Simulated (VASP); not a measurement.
# CsSnI3 (Pm-3m) in VASP: further runs

The runs below take CsSnI3 through single point, with PBEsol.

Program: VASP 6.6.1. These are calculated values, not measurements. Logs are shortened: lines on timing, memory, paths and dates and some standing lists are left out, and cuts for length are marked.

## Step 1: The cell of the first run

Symmetry: Pm-3m, No. 221, cubic system. The conventional cell has a = 5.878 Å, b = 5.878 Å, c = 5.878 Å, α = 90.00°, β = 90.00°, γ = 90.00°. Within 5.5 Å of Cs (site symmetry m-3m) lie 12 I at 4.16 Å and 8 Sn at 5.09 Å. Within 3.9 Å of Sn (site symmetry m-3m) lie 6 I at 2.94 Å. Within 3.9 Å of I (site symmetry 4/mmm) lie 2 Sn at 2.94 Å.

## Step 2: Single point, PBEsol (40.62 Å³/atom)

Input file INCAR:

```
ALGO = Normal
EDIFF = 1E-6
ENCUT = 520
GGA = PS
ISIF = 2
ISMEAR = 0
LASPH = T
LCHARG = F
LREAL = F
LWAVE = F
NBANDS = 30
NELM = 60
PREC = Accurate
SIGMA = 0.01
```

Input file KPOINTS:

```
k-points
0
Gamma
  6 6 6
```

Input file POSCAR:

```
CsSnI3
1.0
    5.8781825104      0.0000000000      0.0000000000
    0.0000000000      5.8781825104      0.0000000000
    0.0000000000      0.0000000000      5.8781825104
Cs Sn I
1 1 3
Direct
    0.0000000000      0.0000000000      0.0000000000
    0.5000000000      0.5000000000      0.5000000000
    0.0000000000      0.5000000000      0.5000000000
    0.5000000000      0.0000000000      0.5000000000
    0.5000000000      0.5000000000      0.0000000000
```

Potentials or basis: VASP PAW PBE potentials, release 64 (Cs_sv, Sn_d, I).

Launch:

```bash
cat potpaw_PBE.64/Cs_sv/POTCAR potpaw_PBE.64/Sn_d/POTCAR potpaw_PBE.64/I/POTCAR > POTCAR
mpirun -np 1 vasp_std > vasp.out
```

OUTCAR:

```text
EDIFF = 1E-6
   ENCUT = 520
   GGA = PS
   ISIF = 2
   ISMEAR = 0
   LASPH = T
   LREAL = F
   NELM = 60
   PREC = Accurate

 ion  position               nearest neighbor table
   1  0.000  0.000  0.000-
   2  0.500  0.500  0.500-   3 2.94   4 2.94   5 2.94   5 2.94   4 2.94   3 2.94
   3  0.000  0.500  0.500-   2 2.94   2 2.94
   4  0.500  0.000  0.500-   2 2.94   2 2.94
   5  0.500  0.500  0.000-   2 2.94   2 2.94

  LATTYP: Found a simple cubic cell.
 ALAT       =     5.8781825104

  Lattice vectors:

 A1 = (   5.8781825104,   0.0000000000,   0.0000000000)
 A2 = (   0.0000000000,   5.8781825104,   0.0000000000)
 A3 = (   0.0000000000,   0.0000000000,   5.8781825104)

Analysis of symmetry for initial positions (statically):
=====================================================================
 Subroutine PRICEL returns:
 Original cell was already a primitive cell.

 Routine SETGRP: Setting up the symmetry group for a
 simple cubic supercell.

 Subroutine GETGRP returns: Found 48 space group operations
 (whereof 48 operations were pure point group operations)
 out of a pool of 48 trial point group operations.

The static configuration has the point symmetry O_h .

Analysis of symmetry for dynamics (positions and initial velocities):
=====================================================================
 Subroutine PRICEL returns:
 Original cell was already a primitive cell.

 Routine SETGRP: Setting up the symmetry group for a
 simple cubic supercell.

 Subroutine GETGRP returns: Found 48 space group operations
 (whereof 48 operations were pure point group operations)
 out of a pool of 48 trial point group operations.

The dynamic configuration has the point symmetry O_h .

 Subroutine INISYM returns: Found 48 space group operations
 (whereof 48 operations are pure point group operations),
 and found     1 'primitive' translations

----------------------------------------------------------------------------------------

                                     Primitive cell

  volume of cell :     203.1090

  direct lattice vectors                    reciprocal lattice vectors
     5.878182510  0.000000000  0.000000000     0.170120611  0.000000000  0.000000000
     0.000000000  5.878182510  0.000000000     0.000000000  0.170120611  0.000000000
     0.000000000  0.000000000  5.878182510     0.000000000  0.000000000  0.170120611

  length of vectors
     5.878182510  5.878182510  5.878182510     0.170120611  0.170120611  0.170120611

  position of ions in fractional coordinates (direct lattice)
     0.000000000  0.000000000  0.000000000
     0.500000000  0.500000000  0.500000000
     0.000000000  0.500000000  0.500000000
     0.500000000  0.000000000  0.500000000
     0.500000000  0.500000000  0.000000000

  ion indices of the primitive-cell ions
   primitive index   ion index
                 1           1
                 2           2
                 3           3
                 4           4
                 5           5

----------------------------------------------------------------------------------------

 KPOINTS: k-points

Automatic generation of k-mesh.
 Grid dimensions read from file:
 generate k-points for:    6    6    6

 Generating k-lattice:

  Cartesian coordinates                     Fractional coordinates (reciprocal lattice)
     0.028353435  0.000000000  0.000000000     0.166666667  0.000000000  0.000000000
     0.000000000  0.028353435  0.000000000     0.000000000  0.166666667  0.000000000
     0.000000000  0.000000000  0.028353435     0.000000000  0.000000000  0.166666667

  Length of vectors
     0.028353435  0.028353435  0.028353435

  Shift w.r.t. Gamma in fractional coordinates (k-lattice)
     0.000000000  0.000000000  0.000000000

 Subroutine IBZKPT returns following result:
 ===========================================

 Found     20 irreducible k-points:

 Following reciprocal coordinates:
            Coordinates               Weight
  0.000000  0.000000  0.000000      1.000000
  0.166667  0.000000  0.000000      6.000000
  0.333333  0.000000  0.000000      6.000000
  0.500000  0.000000  0.000000      3.000000
  0.166667  0.166667  0.000000     12.000000
  0.333333  0.166667  0.000000     24.000000
[... 12 lines left out ...]
  0.500000  0.500000  0.333333      6.000000
  0.500000  0.500000  0.500000      1.000000
   k-points           NKPTS =     20   k-points in BZ     NKDIM =     20   number of bands    NBANDS=     30
   number of dos      NEDOS =    301   number of ions     NIONS =      5
   total plane-waves  NPLWV = 110592
   dimension x,y,z NGX =    48 NGY =   48 NGZ =   48
   dimension x,y,z NGXF=    96 NGYF=   96 NGZF=   96
   ions per type =               1   1   3
   NGX,Y,Z   is equivalent  to a cutoff of  13.58, 13.58, 13.58 a.u.
   NGXF,Y,Z  is equivalent  to a cutoff of  27.15, 27.15, 27.15 a.u.
 SYSTEM =  unknown system
   PREC   = accura    normal or accurate (medium, high low for compatibility)
   ISTART =      0    job   : 0-new  1-cont  2-samecut
   ICHARG =      2    charge: 1-file 2-atom 10-const
   ISPIN  =      1    spin polarized calculation?
   LNONCOLLINEAR =      F non collinear calculations
   LSORBIT =      F    spin-orbit coupling
   LASPH  =      T    aspherical Exc in radial PAW
   ENCUT  =  520.0 eV  38.22 Ry    6.18 a.u.  10.93 10.93 10.93*2*pi/ulx,y,z
   NELM   =     60;   NELMIN=  2; NELMDL= -5     # of ELM steps
   EDIFF  = 0.1E-05   stopping-criterion for ELM
   LREAL  =      F    real-space projection
   EDIFFG = 0.1E-04   stopping-criterion for IOM
   NSW    =      0    number of steps for IOM
   IBRION =     -1    ionic relax: 0-MD 1-quasi-New 2-CG
   NFREE  =      0    steps in history (QN), initial steepest desc. (CG)
   ISIF   =      2    stress and relaxation
   ISYM   =      2    0-nonsym 1-usesym 2-fastsym
   POTIM  = 0.5000    time-step for ionic-motion
   TEBEG  =    0.0;   TEEND  =   0.0 temperature during run
   PSTRESS=    0.0 pullay stress
   NELECT =      44.0000    total number of electrons
   NUPDOWN=      -1.0000    fix difference up-down
   EMIN   =  10.00;   EMAX   =-10.00  energy-range for DOS
   EFERMI =   0.00;   METHOD = LEGACY
   ISMEAR =     0;   SIGMA  =   0.01  broadening in eV -4-tet -1-fermi 0-gaus
   EFERMI_NEDOS =   21; number of points for ismear=-14 and -15
   IALGO  =     38    algorithm
   IMIX   =      4    mixing-type and parameters
     AMIX     =   0.40;   BMIX     =  1.00
     AMIX_MAG =   1.60;   BMIX_MAG =  1.00
  volume/ion in A,a.u.               =      40.62       274.13
  Fermi-wavevector in a.u.,A,eV,Ry     =   0.983217  1.858010 13.152962  0.966715
  Thomas-Fermi vector in A             =   2.114358
   LORBIT       =      0    0 simple, 1 ext, 2 COOP (PROOUT), +10 PAW based schemes
   GGA     = PS    functional components
   LHFCALC =     F    Hartree Fock is set to
   AEXX    =    0.0000 exact exchange contribution
   IVDW    =     0    specifies the selected vdW correction
   LEPSILON=     F    determine dielectric tensor
   LRPA    =     F    only Hartree local field effects (RPA)
 non-spin polarized calculation
 Gauss-broadening in eV      SIGMA  =   0.01
  energy-cutoff  :      520.00
  volume of cell :      203.11
 maximum number of plane-waves:      5520
 NGX is ok and might be reduce to    48

 number of electron      43.9999987 magnetization

 Free energy of the ion-electron system (eV)
  ---------------------------------------------------
  ext. energy  EPLUGINS =         0.00000000
  ---------------------------------------------------
  free energy    TOTEN  =       -14.83389213 eV

  energy without entropy =      -14.83382071  energy(sigma->0) =      -14.83385642

 E-fermi :   4.4698     XC(G=0):  -8.3960

 val. band max:        4.1317338437   @ k =   0.5000   0.5000   0.3333
 cond. band min:       4.4728698455   @ k =   0.5000   0.5000   0.5000
 fundamental gap:      0.3411360018
 Fermi energy:         4.4698241438

 k-point     1 :       0.0000    0.0000    0.0000
  band No.  band energies     occupation
      1     -18.0915      2.00000
      2     -17.7198      2.00000
      3     -17.7198      2.00000
      4     -17.6669      2.00000
      5     -17.6669      2.00000
      6     -17.6669      2.00000
[... 22 lines left out ...]
     29       9.8916      0.00000
     30       9.8949      0.00000

 k-point     2 :       0.1667    0.0000    0.0000
  band No.  band energies     occupation
      1     -18.0912      2.00000
      2     -17.7198      2.00000
      3     -17.7187      2.00000
      4     -17.6671      2.00000
      5     -17.6671      2.00000
      6     -17.6669      2.00000
[... 22 lines left out ...]
     29       8.6370      0.00000
     30       9.4712      0.00000

 k-point     3 :       0.3333    0.0000    0.0000
  band No.  band energies     occupation
      1     -18.0905      2.00000
      2     -17.7198      2.00000
      3     -17.7165      2.00000
      4     -17.6673      2.00000
      5     -17.6673      2.00000
      6     -17.6669      2.00000
[... 22 lines left out ...]
     29       8.3122      0.00000
     30       8.7177      0.00000

 k-point     4 :       0.5000    0.0000    0.0000
  band No.  band energies     occupation
      1     -18.0902      2.00000
      2     -17.7198      2.00000
      3     -17.7155      2.00000
      4     -17.6674      2.00000
      5     -17.6674      2.00000
      6     -17.6670      2.00000
[... 484 lines left out ...]
     29       8.3228      0.00000
     30       8.8905      0.00000

 k-point    19 :       0.5000    0.5000    0.3333
  band No.  band energies     occupation
      1     -18.0884      2.00000
      2     -17.7143      2.00000
      3     -17.7132      2.00000
      4     -17.6679      2.00000
      5     -17.6678      2.00000
      6     -17.6678      2.00000
[... 22 lines left out ...]
     29       8.1957      0.00000
     30       9.0937      0.00000

 k-point    20 :       0.5000    0.5000    0.5000
  band No.  band energies     occupation
      1     -18.0881      2.00000
      2     -17.7132      2.00000
      3     -17.7132      2.00000
      4     -17.6679      2.00000
      5     -17.6679      2.00000
      6     -17.6679      2.00000
[... 22 lines left out ...]
     29       7.9469      0.00000
     30       9.3257      0.00000

------------------------ aborting loop because EDIFF is reached ----------------------------------------

  FORCE on cell =-STRESS in cart. coord.  units (eV):
  Direction    XX          YY          ZZ          XY          YZ          ZX
  --------------------------------------------------------------------------------------
  -------------------------------------------------------------------------------------
  Total        4.0023991      4.0023991      4.0023991     -0.0000000     -0.0000000      0.0000000
  in kB       31.5719769     31.5719769     31.5719769     -0.0000000     -0.0000000      0.0000000
  external PRESSURE =      31.5719769 kB  Pullay stress =       0.0000000 kB

 VOLUME and BASIS-vectors are now :
 -----------------------------------------------------------------------------
  energy-cutoff  :      520.00
  volume of cell :      203.11
      direct lattice vectors                 reciprocal lattice vectors
     5.878182510  0.000000000  0.000000000     0.170120611  0.000000000  0.000000000
     0.000000000  5.878182510  0.000000000     0.000000000  0.170120611  0.000000000
     0.000000000  0.000000000  5.878182510     0.000000000  0.000000000  0.170120611

 POSITION                                       TOTAL-FORCE (eV/Angst)
 -----------------------------------------------------------------------------------
      0.00000      0.00000      0.00000         0.000000      0.000000      0.000000
      2.93909      2.93909      2.93909         0.000000      0.000000      0.000000
      0.00000      2.93909      2.93909         0.000000      0.000000      0.000000
      2.93909      0.00000      2.93909         0.000000      0.000000      0.000000
      2.93909      2.93909      0.00000         0.000000      0.000000      0.000000
 -----------------------------------------------------------------------------------
    total drift:                                0.000000     -0.000000     -0.000000

  FREE ENERGIE OF THE ION-ELECTRON SYSTEM (eV)
  ---------------------------------------------------
  free  energy   TOTEN  =       -14.8338921317 eV

  energy  without entropy=      -14.8338207139  energy(sigma->0) =      -14.83385642
```

It took 63 s on 1 thread of Intel Xeon 6975P-C (Granite Rapids), shared host; peak memory 0.39 GiB.

What came out:

| Property | Result |
| --- | --- |
| Free energy | -14.8339 eV |
| Pressure | 3.2 GPa |
| Band gap on the k mesh | zero (filled and empty bands touch) |

Levels at points of the mesh, in eV from the Fermi level:
```tsv
k point	band 19	band 20	band 21	band 22	band 23	band 24	band 25	band 26
(0.00, 0.00, 0.00)	-3.00	-2.72	-2.72	-2.72	1.74	2.31	2.31	2.63
(0.50, 0.00, 0.00)	-3.27	-2.94	-2.94	-1.62	0.88	3.48	3.56	3.57
(0.50, 0.50, 0.00)	-3.45	-3.06	-2.20	-0.55	0.56	0.56	3.76	4.07
(0.50, 0.50, 0.50)	-2.17	-2.17	-2.17	0.00	0.00	0.00	0.57	2.38
```

Caveat: the cell stands under pressure; semilocal functionals underestimate gaps, and a narrow one can read as zero; the PAW data sets were made with another functional, which shifts forces and pressure a little; spin-orbit coupling is left out, which moves the levels of the heavy elements.

## Step 3: Single point, PBEsol (42.01 Å³/atom)

This run uses another cell than the first one, of 42.01 Å³/atom.

Input file INCAR:

```
PREC = Accurate ; ENCUT = 520
EDIFF = 1E-7 ; ISMEAR = 0
SIGMA = 0.01 ; LREAL = F
LASPH = T ; NELM = 60
ALGO = Normal ; ISIF = 2
LWAVE = F ; LCHARG = F
GGA = PS ; NBANDS = 30
```

Input file KPOINTS:

```
regular mesh
0
Gamma
  6 6 6
```

POSCAR, as its differences from that of step 2:

```diff
@@ -2,5 +2,5 @@
 1.0
-    5.8781825104      0.0000000000      0.0000000000
-    0.0000000000      5.8781825104      0.0000000000
-    0.0000000000      0.0000000000      5.8781825104
+    5.9442350336      0.0000000000      0.0000000000
+    0.0000000000      5.9442350336      0.0000000000
+    0.0000000000      0.0000000000      5.9442350336
 Cs Sn I
```

Potentials or basis: VASP PAW PBE potentials, release 64 (Cs_sv, Sn_d, I).

Launch:

```bash
cat potpaw_PBE.64/Cs_sv/POTCAR potpaw_PBE.64/Sn_d/POTCAR potpaw_PBE.64/I/POTCAR > POTCAR
mpirun -np 1 vasp_std > vasp.out
```

OUTCAR:

```text
PREC = Accurate
   ENCUT = 520
   EDIFF = 1E-7
   ISMEAR = 0
   LREAL = F
   LASPH = T
   NELM = 60
   ISIF = 2
   GGA = PS

 ion  position               nearest neighbor table
   1  0.000  0.000  0.000-
   2  0.500  0.500  0.500-   3 2.97   4 2.97   5 2.97   5 2.97   4 2.97   3 2.97
   3  0.000  0.500  0.500-   2 2.97   2 2.97
   4  0.500  0.000  0.500-   2 2.97   2 2.97
   5  0.500  0.500  0.000-   2 2.97   2 2.97
[... 856 lines left out ...]
  Direction    XX          YY          ZZ          XY          YZ          ZX
  --------------------------------------------------------------------------------------
  -------------------------------------------------------------------------------------
  Total        2.8248727      2.8248727      2.8248727      0.0000000     -0.0000000      0.0000000
  in kB       21.5487236     21.5487236     21.5487236      0.0000000     -0.0000000      0.0000000
  external PRESSURE =      21.5487236 kB  Pullay stress =       0.0000000 kB

 VOLUME and BASIS-vectors are now :
 -----------------------------------------------------------------------------
  energy-cutoff  :      520.00
  volume of cell :      210.03
      direct lattice vectors                 reciprocal lattice vectors
     5.944235034  0.000000000  0.000000000     0.168230225  0.000000000  0.000000000
     0.000000000  5.944235034  0.000000000     0.000000000  0.168230225  0.000000000
     0.000000000  0.000000000  5.944235034     0.000000000  0.000000000  0.168230225

 POSITION                                       TOTAL-FORCE (eV/Angst)
 -----------------------------------------------------------------------------------
      0.00000      0.00000      0.00000         0.000000      0.000000      0.000000
      2.97212      2.97212      2.97212         0.000000      0.000000      0.000000
      0.00000      2.97212      2.97212         0.000000      0.000000      0.000000
      2.97212      0.00000      2.97212         0.000000      0.000000      0.000000
      2.97212      2.97212      0.00000         0.000000      0.000000      0.000000
 -----------------------------------------------------------------------------------
    total drift:                                0.000000     -0.000000     -0.000000

  FREE ENERGIE OF THE ION-ELECTRON SYSTEM (eV)
  ---------------------------------------------------
  free  energy   TOTEN  =       -14.9488158513 eV

  energy  without entropy=      -14.9487444335  energy(sigma->0) =      -14.94878014
```

stdout:

```text
POSCAR found type information on POSCAR CsSnI
 POSCAR found :  3 types and       5 ions
 scaLAPACK will be used
 -----------------------------------------------------------------------------
|                                                                             |
|                                                                             |
|     You enforced a specific xc type in the INCAR file but a different       |
|     I HOPE YOU KNOW WHAT YOU ARE DOING!                                     |
|                                                                             |
 -----------------------------------------------------------------------------

 LDA part: xc-table for (Slater+PW92), standard interpolation
 POSCAR, INCAR and KPOINTS ok, starting setup
 FFT: planning ... GRIDC
 FFT: planning ... GRID_SOFT
 FFT: planning ... GRID
 WAVECAR not read
 entering main loop
```

It took 77 s on 1 thread of Intel Xeon 6975P-C (Granite Rapids), shared host; peak memory 0.38 GiB.

Results:

| Item | Value |
| --- | --- |
| Free energy | -14.9488 eV |
| Pressure | 2.2 GPa |
| Band gap on the k mesh | zero (filled and empty bands touch) |

Levels at points of the mesh, in eV from the Fermi level:
```
           k point  band 20  band 21  band 22  band 23  band 24  band 25
(0.00, 0.00, 0.00)    -2.66    -2.66    -2.66     1.74     2.41     2.41
(0.50, 0.00, 0.00)    -2.86    -2.86    -1.68     0.87     3.49     3.55
(0.50, 0.50, 0.00)    -3.01    -2.16    -0.66     0.54     0.54     3.80
(0.50, 0.50, 0.50)    -2.13    -2.13     0.00     0.00     0.00     0.38
```

Caveat: semilocal functionals underestimate gaps, and a narrow one can read as zero; the PAW data sets were made with another functional, which shifts forces and pressure a little; spin-orbit coupling is left out, which moves the levels of the heavy elements.

(Continued in part 2 of 2.)

The gap in the log of VASP goes by the Fermi energy; the results here count the filled bands.